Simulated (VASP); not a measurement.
# Cd2SO (R3m) in VASP: single point with PBE

Aim: the single point of Cd2SO with PBE.

All numbers are computed with VASP 6.6.1; they aren't measurements. Logs are shortened: lines on timing, memory, paths and dates and some standing lists are left out, and cuts for length are marked.

## 1. The cell of the first run

The structure is trigonal, space group R3m (No. 160). The conventional cell has a = 3.896 Å, b = 3.896 Å, c = 19.364 Å, α = 90.00°, β = 90.00°, γ = 120.00°. Within 2.9 Å of Cd (site symmetry 3m) lie 1 O at 2.21 Å and 3 S at 2.50 Å. Within 3.1 Å of Cd (site symmetry 3m) lie 3 O at 2.33 Å and 1 S at 2.56 Å. S (site symmetry 3m) has 4 Cd at 2.50 to 2.56 Å within 3.3 Å. O (site symmetry 3m) has 4 Cd at 2.21 to 2.33 Å within 2.9 Å.

The cell was generated, and may not be a known phase.

## 2. Single point, PBE

The input, INCAR:

```
SYSTEM = Cd2SO
PREC = Accurate
ENCUT = 600
EDIFF = 1E-6
ISMEAR = 0
SIGMA = 0.1
LREAL = .FALSE.
LASPH = .TRUE.
NELM = 120
ALGO = Normal
ISIF = 2
LWAVE = .FALSE.
LCHARG = .FALSE.
GGA = PE
NBANDS = 26
GGA_COMPAT = .FALSE.
```

The input, KPOINTS:

```
regular mesh
0
G
  6 6 6
  0 0 0
```

The input, POSCAR:

```
Cd2SO
1.0
    1.9480258718      1.1246932615      6.4548058775
   -1.9480258718      1.1246932615      6.4548058775
    0.0000000000     -2.2493865230      6.4548058775
Cd S O
2 1 1
Direct
    0.8869538234      0.8869538234      0.8869538234
    0.3650968918      0.3650968918      0.3650968918
    0.4970667319      0.4970667319      0.4970667319
    0.0008825729      0.0008825729      0.0008825729
```

Potentials or basis: VASP PAW PBE potentials, release 64 (Cd, S, O).

The run is started by

```sh
> cat potpaw_PBE.64/Cd/POTCAR potpaw_PBE.64/S/POTCAR potpaw_PBE.64/O/POTCAR > POTCAR
> mpirun -np 1 vasp_std > vasp.out
```

OUTCAR:

```text
SYSTEM = Cd2SO
   PREC = Accurate
   ENCUT = 600
   EDIFF = 1E-6
   ISMEAR = 0
   LREAL = .FALSE.
   LASPH = .TRUE.
   NELM = 120
   ISIF = 2
   GGA = PE

 ion  position               nearest neighbor table
   1  0.887  0.887  0.887-   4 2.21   3 2.50   3 2.50   3 2.50   2 3.59   2 3.59   2 3.59
   2  0.365  0.365  0.365-   4 2.33   4 2.33   4 2.33   3 2.56   1 3.59   1 3.59   1 3.59
   3  0.497  0.497  0.497-   1 2.50   1 2.50   1 2.50   2 2.56
   4  0.001  0.001  0.001-   1 2.21   2 2.33   2 2.33   2 2.33

  LATTYP: Found a trigonal (rhomboedric) cell.
 ALAT       =     6.8355145122
 COS(alpha) =     0.8375659708

  Lattice vectors:

 A1 = (   1.9480258718,   1.1246932615,   6.4548058775)
 A2 = (  -1.9480258718,   1.1246932615,   6.4548058775)
 A3 = (   0.0000000000,  -2.2493865230,   6.4548058775)

Analysis of symmetry for initial positions (statically):
=====================================================================
 Subroutine PRICEL returns:
 Original cell was already a primitive cell.

 Routine SETGRP: Setting up the symmetry group for a
 trigonal (rhombohedral) supercell.

 Subroutine GETGRP returns: Found  6 space group operations
 (whereof  6 operations were pure point group operations)
 out of a pool of 12 trial point group operations.

The static configuration has the point symmetry C_3v.

Analysis of symmetry for dynamics (positions and initial velocities):
=====================================================================
 Subroutine PRICEL returns:
 Original cell was already a primitive cell.

 Routine SETGRP: Setting up the symmetry group for a
 trigonal (rhombohedral) supercell.

 Subroutine GETGRP returns: Found  6 space group operations
 (whereof  6 operations were pure point group operations)
 out of a pool of 12 trial point group operations.

The dynamic configuration has the point symmetry C_3v.

 Subroutine INISYM returns: Found  6 space group operations
 (whereof  6 operations are pure point group operations),
 and found     1 'primitive' translations

----------------------------------------------------------------------------------------

                                     Primitive cell

  volume of cell :      84.8522

  direct lattice vectors                    reciprocal lattice vectors
[... 83 lines left out ...]
   ISTART =      0    job   : 0-new  1-cont  2-samecut
   ICHARG =      2    charge: 1-file 2-atom 10-const
   ISPIN  =      1    spin polarized calculation?
   LNONCOLLINEAR =      F non collinear calculations
   LSORBIT =      F    spin-orbit coupling
   LASPH  =      T    aspherical Exc in radial PAW
   ENCUT  =  600.0 eV  44.10 Ry    6.64 a.u.  13.65 13.65 13.65*2*pi/ulx,y,z
   NELM   =    120;   NELMIN=  2; NELMDL= -5     # of ELM steps
   EDIFF  = 0.1E-05   stopping-criterion for ELM
   LREAL  =      F    real-space projection
   EDIFFG = 0.1E-04   stopping-criterion for IOM
   NSW    =      0    number of steps for IOM
   IBRION =     -1    ionic relax: 0-MD 1-quasi-New 2-CG
   NFREE  =      0    steps in history (QN), initial steepest desc. (CG)
   ISIF   =      2    stress and relaxation
   ISYM   =      2    0-nonsym 1-usesym 2-fastsym
   POTIM  = 0.5000    time-step for ionic-motion
   TEBEG  =    0.0;   TEEND  =   0.0 temperature during run
   PSTRESS=    0.0 pullay stress
   NELECT =      36.0000    total number of electrons
   NUPDOWN=      -1.0000    fix difference up-down
   EMIN   =  10.00;   EMAX   =-10.00  energy-range for DOS
   EFERMI =   0.00;   METHOD = LEGACY
   ISMEAR =     0;   SIGMA  =   0.10  broadening in eV -4-tet -1-fermi 0-gaus
   EFERMI_NEDOS =   21; number of points for ismear=-14 and -15
   IALGO  =     38    algorithm
   IMIX   =      4    mixing-type and parameters
     AMIX     =   0.40;   BMIX     =  1.00
     AMIX_MAG =   1.60;   BMIX_MAG =  1.00
  volume/ion in A,a.u.               =      21.21       143.15
  Fermi-wavevector in a.u.,A,eV,Ry     =   1.230140  2.324628 20.588944  1.513245
  Thomas-Fermi vector in A             =   2.365000
   LORBIT       =      0    0 simple, 1 ext, 2 COOP (PROOUT), +10 PAW based schemes
   GGA     = PE    functional components
   LHFCALC =     F    Hartree Fock is set to
   AEXX    =    0.0000 exact exchange contribution
   IVDW    =     0    specifies the selected vdW correction
   LEPSILON=     F    determine dielectric tensor
   LRPA    =     F    only Hartree local field effects (RPA)
 non-spin polarized calculation
 Gauss-broadening in eV      SIGMA  =   0.10
  energy-cutoff  :      600.00
  volume of cell :       84.85
 maximum number of plane-waves:      2858
 NGX is ok and might be reduce to    56
   NGX = 27   NGY = 27   NGZ = 27

 number of electron      36.0000001 magnetization

 Free energy of the ion-electron system (eV)
  ---------------------------------------------------
  ext. energy  EPLUGINS =         0.00000000
  ---------------------------------------------------
  free energy    TOTEN  =       -13.50691099 eV

  energy without entropy =      -13.50571533  energy(sigma->0) =      -13.50631316

 E-fermi :   1.1486     XC(G=0):  -9.4309

 val. band max:        1.0829419615   @ k =   0.0000   0.0000   0.0000
 cond. band min:       1.3056360166   @ k =   0.1667   0.1667   0.1667
 fundamental gap:      0.2226940551
 Fermi energy:         1.1486482457

 k-point     1 :       0.0000    0.0000    0.0000
  band No.  band energies     occupation
      1     -15.8308      2.00000
      2     -11.2481      2.00000
      3      -6.6524      2.00000
      4      -6.6524      2.00000
      5      -6.6451      2.00000
      6      -6.4754      2.00000
[... 685 lines left out ...]
     25      10.0374      0.00000
     26      11.0094      0.00000

 [... further k-points ...]
[... 5 lines left out ...]
  --------------------------------------------------------------------------------------
  -------------------------------------------------------------------------------------
  Total        0.0947099      0.0947099      0.1813175      0.0000000      0.0000000      0.0000000
  in kB        1.7883090      1.7883090      3.4236315      0.0000000      0.0000000      0.0000000
  external PRESSURE =       2.3334165 kB  Pullay stress =       0.0000000 kB

 VOLUME and BASIS-vectors are now :
 -----------------------------------------------------------------------------
  energy-cutoff  :      600.00
  volume of cell :       84.85
      direct lattice vectors                 reciprocal lattice vectors
     1.948025872  1.124693262  6.454805878     0.256670102  0.148188553  0.051641109
    -1.948025872  1.124693262  6.454805878    -0.256670102  0.148188553  0.051641109
     0.000000000 -2.249386523  6.454805878     0.000000000 -0.296377105  0.051641109

 POSITION                                       TOTAL-FORCE (eV/Angst)
 -----------------------------------------------------------------------------------
      0.00000      0.00000     17.17534         0.000000      0.000000     -0.071982
      0.00000      0.00000      7.06989         0.000000     -0.000000      0.049028
      0.00000      0.00000      9.62541         0.000000     -0.000000     -0.024123
      0.00000      0.00000      0.01709         0.000000     -0.000000      0.047077
 -----------------------------------------------------------------------------------
    total drift:                               -0.000000     -0.000000     -0.001043

  FREE ENERGIE OF THE ION-ELECTRON SYSTEM (eV)
  ---------------------------------------------------
  free  energy   TOTEN  =       -13.5069109900 eV

  energy  without entropy=      -13.5057153300  energy(sigma->0) =      -13.50631316
```

OSZICAR:

```text
N       E                     dE             d eps       ncg     rms          rms(c)
DAV:   1     0.273608930646E+03    0.27361E+03   -0.19414E+04  1664   0.146E+03
DAV:   2    -0.560846966813E+00   -0.27417E+03   -0.26166E+03  1790   0.349E+02
DAV:   3    -0.161528978800E+02   -0.15592E+02   -0.15431E+02  1948   0.841E+01
DAV:   4    -0.163000679485E+02   -0.14717E+00   -0.14694E+00  1854   0.773E+00
DAV:   5    -0.163014552810E+02   -0.13873E-02   -0.13872E-02  1918   0.748E-01    0.134E+01
DAV:   6    -0.136995898375E+02    0.26019E+01   -0.84704E+00  1994   0.365E+01    0.104E+01
DAV:   7    -0.135389649569E+02    0.16062E+00   -0.26668E+00  1756   0.106E+01    0.634E+00
DAV:   8    -0.135081757967E+02    0.30789E-01   -0.32275E-01  1746   0.433E+00    0.128E+00
DAV:   9    -0.135065039145E+02    0.16719E-02   -0.28332E-02  1968   0.153E+00    0.300E-01
DAV:  10    -0.135065394556E+02   -0.35541E-04   -0.49067E-03  1726   0.423E-01    0.144E-01
DAV:  11    -0.135067892801E+02   -0.24982E-03   -0.31116E-04  1860   0.151E-01    0.679E-02
DAV:  12    -0.135069030195E+02   -0.11374E-03   -0.16069E-04  1732   0.926E-02    0.300E-02
DAV:  13    -0.135069090675E+02   -0.60481E-05   -0.12901E-05  1968   0.386E-02    0.129E-02
DAV:  14    -0.135069110688E+02   -0.20013E-05   -0.34014E-06  1472   0.177E-02    0.543E-03
DAV:  15    -0.135069109900E+02    0.78847E-07   -0.52585E-07  1164   0.699E-03
   1 F= -.13506911E+02 E0= -.13506313E+02  d E =-.119566E-02
```

stdout:

```text
POSCAR found type information on POSCAR CdS O
 POSCAR found :  3 types and       4 ions
 scaLAPACK will be used
 LDA part: xc-table for (Slater+PW92), standard interpolation
 POSCAR, INCAR and KPOINTS ok, starting setup
 FFT: planning ... GRIDC
 FFT: planning ... GRID_SOFT
 FFT: planning ... GRID
 WAVECAR not read
 entering main loop
```

Wall time 4.3 min (1 thread of Intel Xeon (Emerald Rapids), shared host); peak memory 0.43 GiB.

Results:

```
Free energy            : -13.5069 eV
Pressure               : 0.2 GPa
Largest force          : 0.072 eV/Å
Band gap on the k mesh : zero (filled and empty bands touch)
```

Forces in eV/Å, atoms in the order of the input:
```
Cd   0.000  0.000 -0.072
Cd   0.000  0.000  0.049
S    0.000  0.000 -0.024
O    0.000  0.000  0.047
```

Stress tensor (GPa, compression positive):
```
0.18 0.00 0.00
0.00 0.18 0.00
0.00 0.00 0.34
```

Caveat: semilocal functionals underestimate gaps, and a narrow one can read as zero.

The gap in the log of VASP goes by the Fermi energy; the results here count the filled bands.